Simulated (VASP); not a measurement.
# LiCl (Fm-3m) in VASP: further runs

The runs below take LiCl through vibrations by perturbation theory, with LDA.

Everything below comes from runs of VASP 6.6.1. Logs are shortened: lines on timing, memory, paths and dates and some standing lists are left out, and cuts for length are marked.

## 1. The cell of the first run

Symmetry: Fm-3m, No. 225, cubic system. The conventional cell has a = 5.130 Å, b = 5.130 Å, c = 5.130 Å, α = 90.00°, β = 90.00°, γ = 90.00°. Within 3.4 Å of Li (site symmetry m-3m) lie 6 Cl at 2.56 Å. Within 3.4 Å of Cl (site symmetry m-3m) lie 6 Li at 2.56 Å.

## 2. Vibrations by perturbation theory, LDA

Contents of INCAR:

```
SYSTEM = LiCl
PREC = Accurate
ENCUT = 750
EDIFF = 1E-8
ISMEAR = 1
SIGMA = 0.02
LREAL = .FALSE.
LASPH = .TRUE.
NELM = 120
ALGO = Normal
ISIF = 2
LWAVE = .FALSE.
LCHARG = .TRUE.
GGA = CA
NBANDS = 12
IBRION = 8
NSW = 1
GGA_COMPAT = .FALSE.
```

Contents of KPOINTS:

```
Automatic mesh
0
G
  6 6 6
  0 0 0
```

Contents of POSCAR:

```
LiCl
1.0
    0.0000000000      2.5647700000      2.5647700000
    2.5647700000      0.0000000000      2.5647700000
    2.5647700000      2.5647700000      0.0000000000
Li Cl
1 1
Direct
    0.0000000000      0.0000000000      0.0000000000
    0.5000000000      0.5000000000      0.5000000000
```

Potentials or basis: VASP PAW LDA potentials, release 64 (Li_sv, Cl).

Run with:

```sh
$ cat potpaw_LDA.64/Li_sv/POTCAR potpaw_LDA.64/Cl/POTCAR > POTCAR
$ mpirun -np 1 vasp_std > vasp.out
```

OUTCAR:

```text
SYSTEM = LiCl
   PREC = Accurate
   ENCUT = 750
   EDIFF = 1E-8
   ISMEAR = 1
   LREAL = .FALSE.
   LASPH = .TRUE.
   NELM = 120
   ISIF = 2
   GGA = CA
   IBRION = 8
   NSW = 1

 ion  position               nearest neighbor table
   1  0.000  0.000  0.000-   2 2.56   2 2.56   2 2.56   2 2.56   2 2.56   2 2.56
   2  0.500  0.500  0.500-   1 2.56   1 2.56   1 2.56   1 2.56   1 2.56   1 2.56

  LATTYP: Found a face centered cubic cell.
 ALAT       =     5.1295400000

  Lattice vectors:

 A1 = (   0.0000000000,   2.5647700000,   2.5647700000)
 A2 = (   2.5647700000,   0.0000000000,   2.5647700000)
 A3 = (   2.5647700000,   2.5647700000,   0.0000000000)

Analysis of symmetry for initial positions (statically):
=====================================================================
 Subroutine PRICEL returns:
 Original cell was already a primitive cell.

 Routine SETGRP: Setting up the symmetry group for a
 face centered cubic supercell.

 Subroutine GETGRP returns: Found 48 space group operations
 (whereof 48 operations were pure point group operations)
 out of a pool of 48 trial point group operations.

The static configuration has the point symmetry O_h .

Analysis of symmetry for dynamics (positions and initial velocities):
=====================================================================
 Subroutine PRICEL returns:
 Original cell was already a primitive cell.

 Routine SETGRP: Setting up the symmetry group for a
 face centered cubic supercell.

 Subroutine GETGRP returns: Found 48 space group operations
 (whereof 48 operations were pure point group operations)
 out of a pool of 48 trial point group operations.

The dynamic configuration has the point symmetry O_h .

 Subroutine INISYM returns: Found 48 space group operations
 (whereof 48 operations are pure point group operations),
 and found     1 'primitive' translations

----------------------------------------------------------------------------------------

                                     Primitive cell

  volume of cell :      33.7423

  direct lattice vectors                    reciprocal lattice vectors
     0.000000000  2.564770000  2.564770000    -0.194949255  0.194949255  0.194949255
     2.564770000  0.000000000  2.564770000     0.194949255 -0.194949255  0.194949255
     2.564770000  2.564770000  0.000000000     0.194949255  0.194949255 -0.194949255

  length of vectors
     3.627132518  3.627132518  3.627132518     0.337662014  0.337662014  0.337662014

  position of ions in fractional coordinates (direct lattice)
     0.000000000  0.000000000  0.000000000
     0.500000000  0.500000000  0.500000000

  ion indices of the primitive-cell ions
   primitive index   ion index
                 1           1
                 2           2

----------------------------------------------------------------------------------------

 KPOINTS: Automatic mesh

Automatic generation of k-mesh.
 Grid dimensions read from file:
 generate k-points for:    6    6    6

 Generating k-lattice:

  Cartesian coordinates                     Fractional coordinates (reciprocal lattice)
    -0.032491542  0.032491542  0.032491542     0.166666667  0.000000000  0.000000000
[... 75 lines left out ...]
   GGA     = CA    functional components
   LHFCALC =     F    Hartree Fock is set to
   AEXX    =    0.0000 exact exchange contribution
   IVDW    =     0    specifies the selected vdW correction
   LEPSILON=     F    determine dielectric tensor
   LRPA    =     F    only Hartree local field effects (RPA)
 non-spin polarized calculation
 Methfessel and Paxton  Order N= 1 SIGMA  =   0.02
  energy-cutoff  :      750.00
  volume of cell :       33.74
 maximum number of plane-waves:      1591
   NGX = 17   NGY = 17   NGZ = 17

--------------------------------------- Ionic step        1  -------------------------------------------

 number of electron      10.0000002 magnetization

 Free energy of the ion-electron system (eV)
  ---------------------------------------------------
  ext. energy  EPLUGINS =         0.00000000
  ---------------------------------------------------
  free energy    TOTEN  =        -8.05938221 eV

  energy without entropy =       -8.05939836  energy(sigma->0) =       -8.05938759

 E-fermi :   0.4691     XC(G=0):  -9.1646

 val. band max:        0.4522187700   @ k =   0.0000   0.0000   0.0000
 cond. band min:       6.4492331934   @ k =   0.0000   0.0000   0.0000
 fundamental gap:      5.9970144234
 Fermi energy:         0.4690535907

 k-point     1 :       0.0000    0.0000    0.0000
  band No.  band energies     occupation
      1     -42.0076      2.00000
      2     -12.8743      2.00000
      3       0.4522      1.99994
      4       0.4522      1.99994
      5       0.4522      1.99994
      6       6.4492      0.00000
      7      12.1878      0.00000
      8      12.1878      0.00000
      9      12.1878      0.00000
     10      14.5634      0.00000
     11      14.5634      0.00000
     12      14.5634      0.00000
[... 213 lines left out ...]
      1     -42.0034      2.00000
      2     -12.0365      2.00000
      3      -2.1689      2.00000
      4      -1.2640      2.00000
      5      -0.6520      2.00000
      6       8.9277      0.00000
      7       9.5870      0.00000
      8      11.4911      0.00000
      9      11.5897      0.00000
     10      15.0090      0.00000
     11      17.4412      0.00000
     12      19.1271      0.00000

------------------------ aborting loop because EDIFF is reached ----------------------------------------

  FORCE on cell =-STRESS in cart. coord.  units (eV):
  Direction    XX          YY          ZZ          XY          YZ          ZX
  --------------------------------------------------------------------------------------
  -------------------------------------------------------------------------------------
  Total       -0.6940799     -0.6940799     -0.6940799      0.0000000      0.0000000      0.0000000
  in kB      -32.9567826    -32.9567826    -32.9567826      0.0000000      0.0000000      0.0000000
  external PRESSURE =     -32.9567826 kB  Pullay stress =       0.0000000 kB

 VOLUME and BASIS-vectors are now :
 -----------------------------------------------------------------------------
  energy-cutoff  :      750.00
  volume of cell :       33.74
      direct lattice vectors                 reciprocal lattice vectors
     0.000000000  2.564770000  2.564770000    -0.194949255  0.194949255  0.194949255
     2.564770000  0.000000000  2.564770000     0.194949255 -0.194949255  0.194949255
     2.564770000  2.564770000  0.000000000     0.194949255  0.194949255 -0.194949255

 POSITION                                       TOTAL-FORCE (eV/Angst)
 -----------------------------------------------------------------------------------
      0.00000      0.00000      0.00000         0.000000      0.000000      0.000000
      2.56477      2.56477      2.56477         0.000000      0.000000      0.000000
 -----------------------------------------------------------------------------------
    total drift:                               -0.000000     -0.000000      0.000000

  FREE ENERGIE OF THE ION-ELECTRON SYSTEM (eV)
  ---------------------------------------------------
  free  energy   TOTEN  =        -8.0593822074 eV

  energy  without entropy=       -8.0593983587  energy(sigma->0) =       -8.05938759

[... ionic steps 2 to 3 ...]

--------------------------------------- Ionic step        4  -------------------------------------------

------------------------ aborting loop because EDIFF is reached ----------------------------------------

[... ionic steps 5 to 6 ...]

--------------------------------------- Ionic step        7  -------------------------------------------

 Free energy of the ion-electron system (eV)
  ---------------------------------------------------
  ---------------------------------------------------
  free energy    TOTEN  =        -0.18538149 eV

  energy without entropy =       -0.18538149

------------------------ aborting loop because EDIFF is reached ----------------------------------------

 INTERNAL STRAIN TENSOR  FOR ION    2  DIRECTION 1   (eV/Angst):
 -----------------------------------------------------------------------------
     0.00270  0.00000 -0.00000
    -0.00000  0.00830  0.00000
    -0.00000  0.00000  0.00830

 INTERNAL STRAIN TENSOR FOR ION    2 for displacements in x,y,z  (eV/Angst):
          X           Y           Z          XY          YZ          ZX
  --------------------------------------------------------------------------------
  x     0.00000     0.00000     0.00000     0.00000     0.00000     0.00000
  y     0.00000     0.00000     0.00000     0.00000     0.00000     0.00000
  z     0.00000     0.00000     0.00000     0.00000     0.00000     0.00000

 SECOND DERIVATIVES (NOT SYMMETRIZED)
 ------------------------------------
               1X          1Y          1Z          2X          2Y          2Z
  1X    -0.552566    0.000000    0.000000    0.552566    0.000000    0.000000
  1Y     0.000000   -0.552566    0.000000    0.000000    0.552566    0.000000
  1Z     0.000000    0.000000   -0.552566    0.000000    0.000000    0.552566
  2X     0.538100    0.000000    0.000000   -0.538100    0.000000    0.000000
  2Y     0.000000    0.538100    0.000000    0.000000   -0.538100    0.000000
  2Z     0.000000    0.000000    0.538100    0.000000    0.000000   -0.538100

 Eigenvectors and eigenvalues of the dynamical matrix
 ----------------------------------------------------

   1 f  =    4.793219 THz    30.116685 2PiTHz  159.884585 cm-1    19.823153 meV
             X         Y         Z           dx          dy          dz
      0.000000  0.000000  0.000000     0.000000   -0.915709    0.000000
      2.564770  2.564770  2.564770     0.000000    0.401842    0.000000
[... 21 lines left out ...]
   6 f/i=    0.023394 THz     0.146990 2PiTHz    0.780346 cm-1     0.096751 meV
             X         Y         Z           dx          dy          dz
      0.000000  0.000000  0.000000    -0.149310   -0.310331    0.207070
      2.564770  2.564770  2.564770    -0.340245   -0.707176    0.471867

--------------------------------------------------------------------------------------------------------

 ELASTIC MODULI CONTR FROM IONIC RELAXATION (kBar)
 Direction    XX          YY          ZZ          XY          YZ          ZX
 --------------------------------------------------------------------------------
 XX           0.0000      0.0000      0.0000      0.0000      0.0000      0.0000
 YY           0.0000      0.0000      0.0000      0.0000      0.0000      0.0000
 ZZ           0.0000      0.0000      0.0000      0.0000      0.0000      0.0000
 XY           0.0000      0.0000      0.0000      0.0000      0.0000      0.0000
 YZ           0.0000      0.0000      0.0000      0.0000      0.0000      0.0000
 ZX           0.0000      0.0000      0.0000      0.0000      0.0000      0.0000
 --------------------------------------------------------------------------------
```

It took 83 s on 1 thread of Intel Xeon (Emerald Rapids), shared host; peak memory 0.21 GiB.

What came out:

- Highest phonon frequency at Γ, LO-TO splitting left out: 160 cm⁻¹

Phonon frequencies in cm⁻¹ (negative: imaginary):
| q point | frequencies |
| --- | --- |
| (0.000, 0.000, 0.000) | -1 -1 -1 160 160 160 |

Caveat: the cell stands under pressure or tension, which shifts response properties.

(Continued in part 2 of 2.)
